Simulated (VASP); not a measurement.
# WS (I4/mmm) in VASP: settings compared

WS is run at these levels: PBEsol-based global hybrid with 25 % exact exchange, PBEsol-based screened hybrid with 25 % exact exchange; tasks: single point.

Program: VASP 6.6.1. These are calculated values, not measurements. Logs are shortened: lines on timing, memory, paths and dates and some standing lists are left out, and cuts for length are marked.

### 1 The cell of the first run

The structure is tetragonal, space group I4/mmm (No. 139). Conventional cell: a = 3.484 Å, b = 3.484 Å, c = 4.789 Å, α = 90.00°, β = 90.00°, γ = 90.00°. Within 3.2 Å of W (site symmetry 4/mmm) lie 6 S at 2.39 to 2.46 Å. S (site symmetry 4/mmm) has 6 W at 2.39 to 2.46 Å within 3.2 Å.

### 2 Single point, PBEsol-based global hybrid with 25 % exact exchange

File POSCAR:

```
WS
1.0
   -1.7420627272      1.7420627272      2.3945779342
    1.7420627272     -1.7420627272      2.3945779342
    1.7420627272      1.7420627272     -2.3945779342
W S
1 1
Direct
    0.5000000000      0.5000000000      0.0000000000
    0.0000000000      0.0000000000      0.0000000000
```

File INCAR.step1:

```
SYSTEM = WS
PREC     = Accurate       ! precision mode
ENCUT    = 520            ! plane-wave cutoff, eV
EDIFF    = 1E-5           ! SCF threshold, eV
ISMEAR   = -1             ! smearing method
SIGMA    = 0.05           ! smearing width, eV
LREAL    = .FALSE.        ! projectors in reciprocal space
LASPH    = .TRUE.         ! aspherical terms in the spheres
NELM     = 100            ! most SCF steps
ALGO     = Normal         ! electronic algorithm
ISIF     = 2              ! what is computed and relaxed
LWAVE    = .TRUE.         ! write WAVECAR
LCHARG   = .FALSE.        ! write CHGCAR
GGA      = PE             ! functional
NBANDS   = 17             ! bands
```

File INCAR.step2:

```
SYSTEM = WS
PREC     = Accurate       ! precision mode
ENCUT    = 520            ! plane-wave cutoff, eV
EDIFF    = 1E-6           ! SCF threshold, eV
ISMEAR   = -1             ! smearing method
SIGMA    = 0.05           ! smearing width, eV
LREAL    = .FALSE.        ! projectors in reciprocal space
LASPH    = .TRUE.         ! aspherical terms in the spheres
NELM     = 100            ! most SCF steps
ALGO     = Normal         ! electronic algorithm
ISIF     = 2              ! what is computed and relaxed
LWAVE    = .FALSE.        ! write WAVECAR
LCHARG   = .FALSE.        ! write CHGCAR
GGA      = PS             ! functional
LHFCALC  = .TRUE.         ! exact exchange
AEXX     = 0.25           ! exact-exchange fraction
PRECFOCK = Normal       
ISTART   = 1            
NBANDS   = 17             ! bands
```

File KPOINTS:

```
Automatic mesh
0
G
  5 5 5
  0 0 0
```

Potentials or basis: VASP PAW PBE potentials, release 64 (W_sv, S).

Command:

```console
$ cat potpaw_PBE.64/W_sv/POTCAR potpaw_PBE.64/S/POTCAR > POTCAR
$ cp INCAR.step1 INCAR
$ mpirun -np 1 vasp_std > vasp.out
$ cp INCAR.step2 INCAR
$ mpirun -np 1 vasp_std > vasp.out
```

OUTCAR:

```text
SYSTEM = WS
   PREC = Accurate
   ENCUT = 520
   EDIFF = 1E-6
   ISMEAR = -1
   LREAL = .FALSE.
   LASPH = .TRUE.
   NELM = 100
   ISIF = 2
   GGA = PS
   LHFCALC = .TRUE.
   AEXX = 0.25
   PRECFOCK = Normal
   ISTART = 1

 ion  position               nearest neighbor table
   1  0.500  0.500  0.000-   2 2.39   2 2.39   2 2.46   2 2.46   2 2.46   2 2.46
   2  0.000  0.000  0.000-   1 2.39   1 2.39   1 2.46   1 2.46   1 2.46   1 2.46

  LATTYP: Found a body centered tetragonal cell.
 ALAT       =     3.4841254544
 C/A-ratio  =     1.3745647024

  Lattice vectors:

 A1 = (  -1.7420627272,   1.7420627272,   2.3945779342)
 A2 = (   1.7420627272,  -1.7420627272,   2.3945779342)
 A3 = (   1.7420627272,   1.7420627272,  -2.3945779342)

Analysis of symmetry for initial positions (statically):
=====================================================================
 Subroutine PRICEL returns:
 Original cell was already a primitive cell.

 Routine SETGRP: Setting up the symmetry group for a
 body centered tetragonal supercell.

 Subroutine GETGRP returns: Found 16 space group operations
 (whereof 16 operations were pure point group operations)
 out of a pool of 16 trial point group operations.

The static configuration has the point symmetry D_4h.

Analysis of symmetry for dynamics (positions and initial velocities):
=====================================================================
 Subroutine PRICEL returns:
 Original cell was already a primitive cell.

 Routine SETGRP: Setting up the symmetry group for a
 body centered tetragonal supercell.

 Subroutine GETGRP returns: Found 16 space group operations
 (whereof 16 operations were pure point group operations)
 out of a pool of 16 trial point group operations.

The dynamic configuration has the point symmetry D_4h.

 Subroutine INISYM returns: Found 16 space group operations
 (whereof 16 operations are pure point group operations),
 and found     1 'primitive' translations

----------------------------------------------------------------------------------------

                                     Primitive cell

  volume of cell :      29.0681

  direct lattice vectors                    reciprocal lattice vectors
    -1.742062727  1.742062727  2.394577934     0.000000000  0.287016071  0.208805064
     1.742062727 -1.742062727  2.394577934     0.287016071  0.000000000  0.208805064
     1.742062727  1.742062727 -2.394577934     0.287016071  0.287016071  0.000000000

  length of vectors
     3.435632194  3.435632194  3.435632194     0.354933487  0.354933487  0.405902021

  position of ions in fractional coordinates (direct lattice)
     0.500000000  0.500000000  0.000000000
     0.000000000  0.000000000  0.000000000

  ion indices of the primitive-cell ions
   primitive index   ion index
                 1           1
                 2           2

----------------------------------------------------------------------------------------

 KPOINTS: Automatic mesh

Automatic generation of k-mesh.
 Grid dimensions read from file:
 generate k-points for:    5    5    5

 Generating k-lattice:

  Cartesian coordinates                     Fractional coordinates (reciprocal lattice)
     0.000000000  0.057403214  0.041761013     0.200000000 -0.000000000  0.000000000
     0.057403214  0.000000000  0.041761013    -0.000000000  0.200000000  0.000000000
     0.057403214  0.057403214  0.000000000     0.000000000  0.000000000  0.200000000

  Length of vectors
     0.070986697  0.070986697  0.081180404

  Shift w.r.t. Gamma in fractional coordinates (k-lattice)
     0.000000000  0.000000000  0.000000000

 Subroutine IBZKPT returns following result:
 ===========================================

 Found     18 irreducible k-points:

 Following reciprocal coordinates:
            Coordinates               Weight
  0.000000  0.000000  0.000000      1.000000
  0.200000  0.000000 -0.000000      8.000000
  0.400000 -0.000000  0.000000      8.000000
  0.200000  0.200000 -0.000000      8.000000
  0.400000  0.200000  0.000000     16.000000
 -0.400000  0.200000 -0.000000     16.000000
[... 10 lines left out ...]
 -0.400000  0.400000  0.400000      4.000000
 -0.400000 -0.400000  0.400000      2.000000
   k-points           NKPTS =     18   k-points in BZ     NKDIM =    125   number of bands    NBANDS=     17
   number of dos      NEDOS =    301   number of ions     NIONS =      2
   total plane-waves  NPLWV =  21952
   dimension x,y,z NGX =    28 NGY =   28 NGZ =   28
   dimension x,y,z NGXF=    56 NGYF=   56 NGZF=   56
   ions per type =               1   1
   NGX,Y,Z   is equivalent  to a cutoff of  13.55, 13.55, 13.55 a.u.
   NGXF,Y,Z  is equivalent  to a cutoff of  27.10, 27.10, 27.10 a.u.
 SYSTEM =  WS
   PREC   = accura    normal or accurate (medium, high low for compatibility)
   ISTART =      1    job   : 0-new  1-cont  2-samecut
   ICHARG =      0    charge: 1-file 2-atom 10-const
   ISPIN  =      1    spin polarized calculation?
   LNONCOLLINEAR =      F non collinear calculations
   LSORBIT =      F    spin-orbit coupling
   LASPH  =      T    aspherical Exc in radial PAW
   ENCUT  =  520.0 eV  38.22 Ry    6.18 a.u.   6.39  6.39  6.39*2*pi/ulx,y,z
   NELM   =    100;   NELMIN=  2; NELMDL=  0     # of ELM steps
   EDIFF  = 0.1E-05   stopping-criterion for ELM
   LREAL  =      F    real-space projection
   EDIFFG = 0.1E-04   stopping-criterion for IOM
   NSW    =      0    number of steps for IOM
   IBRION =     -1    ionic relax: 0-MD 1-quasi-New 2-CG
   NFREE  =      0    steps in history (QN), initial steepest desc. (CG)
   ISIF   =      2    stress and relaxation
   ISYM   =      3    0-nonsym 1-usesym 2-fastsym
   POTIM  = 0.5000    time-step for ionic-motion
   TEBEG  =    0.0;   TEEND  =   0.0 temperature during run
   PSTRESS=    0.0 pullay stress
   NELECT =      20.0000    total number of electrons
   NUPDOWN=      -1.0000    fix difference up-down
   EMIN   =  10.00;   EMAX   =-10.00  energy-range for DOS
   EFERMI =   0.00;   METHOD = LEGACY
   ISMEAR =    -1;   SIGMA  =   0.05  broadening in eV -4-tet -1-fermi 0-gaus
   EFERMI_NEDOS =   21; number of points for ismear=-14 and -15
   IALGO  =     38    algorithm
   IMIX   =      1    mixing-type and parameters
     AMIX     =   0.40;   BMIX     =  1.00
     AMIX_MAG =   1.60;   BMIX_MAG =  1.00
  volume/ion in A,a.u.               =      14.53        98.08
  Fermi-wavevector in a.u.,A,eV,Ry     =   1.445260  2.731145 28.419529  2.088776
  Thomas-Fermi vector in A             =   2.563462
   LORBIT       =      0    0 simple, 1 ext, 2 COOP (PROOUT), +10 PAW based schemes
   GGA     = PS    functional components
   LHFCALC =     T    Hartree Fock is set to
   PRECFOCK=normal    Normal, Fast or Accurate (Low or Medium for compatibility)
   ENCUT4O =  -1.0   cutoff for four orbital integrals eV
   NKREDX  =     1    reduce k-point grid by
   NKREDY  =     1    reduce k-point grid by
   NKREDZ  =     1    reduce k-point grid by
   AEXX    =    0.2500 exact exchange contribution
   HFSCREEN=    0.0000 screening length (either q_TF or 0.3 A-1)
   HFSCREENC=   0.0000 screening length for correlation (either q_TF or 0.3 A-1)
   ENCUTFOCK=  -1.0 apply spherical cutoff to Coloumb kernel
   IVDW    =     0    specifies the selected vdW correction
   LEPSILON=     F    determine dielectric tensor
   LRPA    =     F    only Hartree local field effects (RPA)
 non-spin polarized calculation
  energy-cutoff  :      520.00
  volume of cell :       29.07
 maximum number of plane-waves:       793
 NGX is ok and might be reduce to    28

 number of electron      19.9999999 magnetization

 Free energy of the ion-electron system (eV)
  ---------------------------------------------------
  ext. energy  EPLUGINS =         0.00000000
  ---------------------------------------------------
  free energy    TOTEN  =       -20.72469565 eV

  energy without entropy =      -20.72161503  energy(sigma->0) =      -20.72315534

 E-fermi :  11.8670     XC(G=0): -10.1042

 val. band max:       11.4372028379   @ k =  -0.2000  -0.4000   0.2000
 cond. band min:      11.9804992856   @ k =  -0.2000   0.4000   0.2000
 fundamental gap:      0.5432964478
 Fermi energy:        11.8670444551

 k-point     1 :       0.0000    0.0000    0.0000
  band No.  band energies     occupation
      1     -67.4631      2.00000
      2     -30.3001      2.00000
      3     -30.2137      2.00000
      4     -30.2137      2.00000
      5      -8.1332      2.00000
      6       7.4457      2.00000
[... 9 lines left out ...]
     16      26.6439      0.00000
     17      27.1378      0.00000

 k-point     2 :       0.2000    0.0000   -0.0000
  band No.  band energies     occupation
      1     -67.4595      2.00000
      2     -30.3610      2.00000
      3     -30.2551      2.00000
      4     -30.2255      2.00000
      5      -7.3886      2.00000
      6       4.0206      2.00000
[... 9 lines left out ...]
     16      24.2937      0.00000
     17      24.3693      0.00000

 k-point     3 :       0.4000   -0.0000    0.0000
  band No.  band energies     occupation
      1     -67.4533      2.00000
      2     -30.5010      2.00000
      3     -30.2783      2.00000
      4     -30.2447      2.00000
      5      -5.7577      2.00000
      6       0.6904      2.00000
[... 9 lines left out ...]
     16      20.3234      0.00000
     17      23.6902      0.00000

 k-point     4 :       0.2000    0.2000   -0.0000
  band No.  band energies     occupation
      1     -67.4549      2.00000
      2     -30.4394      2.00000
      3     -30.2825      2.00000
      4     -30.2565      2.00000
      5      -6.4185      2.00000
      6       1.9869      2.00000
[... 9 lines left out ...]
     16      22.3802      0.00000
     17      22.9422      0.00000
[... 223 lines left out ...]
      1     -67.4579      2.00000
      2     -30.3868      2.00000
      3     -30.2501      2.00000
      4     -30.2501      2.00000
      5      -7.1765      2.00000
      6       2.9653      2.00000
[... 9 lines left out ...]
     16      23.3023      0.00000
     17      23.3410      0.00000

 k-point    17 :      -0.4000    0.4000    0.4000
  band No.  band energies     occupation
      1     -67.4482      2.00000
      2     -30.5118      2.00000
      3     -30.3539      2.00000
      4     -30.3046      2.00000
      5      -6.0550      2.00000
      6       3.0715      2.00000
[... 9 lines left out ...]
     16      23.0195      0.00000
     17      25.2371      0.00000

 k-point    18 :      -0.4000   -0.4000    0.4000
  band No.  band energies     occupation
      1     -67.4493      2.00000
      2     -30.5173      2.00000
      3     -30.3099      2.00000
      4     -30.3099      2.00000
      5      -6.3142      2.00000
      6       2.4298      2.00000
[... 9 lines left out ...]
     16      24.0306      0.00000
     17      24.0306      0.00000

------------------------ aborting loop because EDIFF is reached ----------------------------------------

  FORCE on cell =-STRESS in cart. coord.  units (eV):
  Direction    XX          YY          ZZ          XY          YZ          ZX
  --------------------------------------------------------------------------------------
  -------------------------------------------------------------------------------------
  Total       -0.6172841     -0.6172841      0.8914999      0.0000000      0.0000000      0.0000000
  in kB      -34.0235124    -34.0235124     49.1377595      0.0000000      0.0000000      0.0000000
  external PRESSURE =      -6.3030884 kB  Pullay stress =       0.0000000 kB

 VOLUME and BASIS-vectors are now :
 -----------------------------------------------------------------------------
  energy-cutoff  :      520.00
  volume of cell :       29.07
      direct lattice vectors                 reciprocal lattice vectors
    -1.742062727  1.742062727  2.394577934     0.000000000  0.287016071  0.208805064
     1.742062727 -1.742062727  2.394577934     0.287016071  0.000000000  0.208805064
     1.742062727  1.742062727 -2.394577934     0.287016071  0.287016071  0.000000000

 POSITION                                       TOTAL-FORCE (eV/Angst)
 -----------------------------------------------------------------------------------
      0.00000      0.00000      2.39458        -0.000000      0.000000     -0.000000
      0.00000      0.00000      0.00000         0.000000     -0.000000      0.000000
 -----------------------------------------------------------------------------------
    total drift:                                0.000000     -0.000000      0.000000

  FREE ENERGIE OF THE ION-ELECTRON SYSTEM (eV)
  ---------------------------------------------------
  free  energy   TOTEN  =       -20.7246956472 eV

  energy  without entropy=      -20.7216150256  energy(sigma->0) =      -20.72315534
```

Run time: 52 min. Hardware: 1 thread of Oxide Virtual Turin-like, shared host; peak memory 0.13 GiB.

What came out:

```
Free energy            : -20.7247 eV
Pressure               : -0.6 GPa
Band gap on the k mesh : zero (bands 10 and 11 overlap by 4.91 eV)
```

Caveat: the k points lie up to 0.45 Å⁻¹ apart, too coarse for converged energies and pressures of a metal; the PAW data sets were made with another functional, which shifts forces and pressure a little; spin-orbit coupling is left out, which moves the levels of the heavy elements.

### 3 Single point, PBEsol-based screened hybrid with 25 % exact exchange

This run uses another cell than the first one, of 14.57 Å³/atom.

File POSCAR:

```
WS
1.0
   -1.7359421490      1.7359421490      2.4176390444
    1.7359421490     -1.7359421490      2.4176390444
    1.7359421490      1.7359421490     -2.4176390444
W S
1 1
Direct
    0.5000000000      0.5000000000      0.0000000000
    0.0000000000      0.0000000000      0.0000000000
```

File INCAR.step1:

```
PREC = Accurate ; ENCUT = 520
EDIFF = 1E-5 ; ISMEAR = -1
SIGMA = 0.05 ; LREAL = F
LASPH = T ; NELM = 100
ALGO = Normal ; ISIF = 2
LWAVE = T ; GGA = PE
NBANDS = 17
```

File INCAR.step2:

```
PREC = Accurate ; ENCUT = 520
EDIFF = 1E-7 ; ISMEAR = -1
SIGMA = 0.05 ; LREAL = F
LASPH = T ; NELM = 100
ALGO = Normal ; ISIF = 2
LWAVE = F ; LCHARG = T
GGA = PS ; LHFCALC = T
AEXX = 0.25 ; HFSCREEN = 0.207
PRECFOCK = Normal ; LELF = T
LVHAR = T ; ISTART = 1
NBANDS = 17
```

File KPOINTS:

```
regular mesh
0
Gamma
  5 5 5
```

Potentials or basis: VASP PAW PBE potentials, release 64 (W_sv, S).

Command:

```console
$ cat potpaw_PBE.64/W_sv/POTCAR potpaw_PBE.64/S/POTCAR > POTCAR
$ cp INCAR.step1 INCAR
$ mpirun -np 1 vasp_std > vasp.out
$ cp INCAR.step2 INCAR
$ mpirun -np 1 vasp_std > vasp.out
```

Wall time 55 min (1 thread of Oxide Virtual Turin-like, shared host); peak memory 0.23 GiB.

Results (log left out):

```yaml
Free_energy: -19.0624 eV
Pressure: -0.2 GPa
Band_gap_on_the_k_mesh: zero (bands 10 and 11 overlap by 4.23 eV)
```

Stress tensor (GPa, compression positive):
```
-0.14  0.00  0.00
 0.00 -0.14  0.00
 0.00  0.00 -0.27
```

Levels at points of the mesh, in eV from the Fermi level:
```csv
k point,band 8,band 9,band 10,band 11,band 12,band 13
"(0.00, 0.00, 0.00)",-3.98,-3.42,-3.42,-3.23,-2.29,-2.29
```

Caveat: the k points lie up to 0.45 Å⁻¹ apart, too coarse for converged energies and pressures of a metal; the PAW data sets were made with another functional, which shifts forces and pressure a little; spin-orbit coupling is left out, which moves the levels of the heavy elements.

The gap in the log of VASP goes by the Fermi energy; the results here count the filled bands.